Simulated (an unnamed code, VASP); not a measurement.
**One calculation of ZnO, two programs**

```xyz
2
Lattice="1.5084 0.8709 2.4606 -1.5084 0.8709 2.4606 0.0000 -1.7417 2.4606" Properties=species:S:1:pos:R:3 pbc="T T T"
Zn    0.0000    0.0000    0.0000
O     0.0000    0.0000    3.6909
```

Alike in both runs: functional PBEsol; k mesh 12 × 12 × 12; occupations gaussian, width 0.1 eV; no spin polarisation.

The unnamed code relaxed the structure, and its values are those at the end. VASP's run is a single point on that final structure, the one shown.

|  | VASP | unnamed code |
| --- | --- | --- |
| version | VASP 6.6.1 | unnamed code |
| potentials or method | VASP PAW PBE potentials, release 64 (Zn, O) | scalar-relativistic, plane waves, PAW |
| plane-wave cutoff (eV) | 520 | 420 |
| valence electrons in the cell | 18 | 18 |

VASP gave:

- gap on the k mesh at the Fermi level (eV): 0.84
- least direct gap on the mesh (eV): 2.27
- pressure (GPa): 1.2

Q: What did the unnamed code give for the same quantities?

A: gap on the k mesh at the Fermi level (eV): 0.87; least direct gap on the mesh (eV): 2.30; pressure (GPa): 0.0.

VASP's potentials were made for PBE, not for PBEsol. With one functional, cell and mesh, what is left measures potentials, basis and numerics.

Cost of the runs:

|  | unnamed code | VASP |
| --- | --- | --- |
| wall time | 19 s | not given |
| run on | 1 thread | 1 core |
| processor | Intel Xeon Platinum 8488C (Sapphire Rapids) | Intel Xeon 6975P-C (Granite Rapids) |
| launch command | `dft run input.yaml --threads 1 --pin off --max-ram 2560MiB --backend cpu --events-out ev --progress --plain --runs-dir out` | `mpirun -np 1 vasp_std > vasp.out` |

Each run was timed once on a shared host, so it is rough. The unnamed code's time covers its whole relaxation, of 8 steps. The unnamed code was a development build.
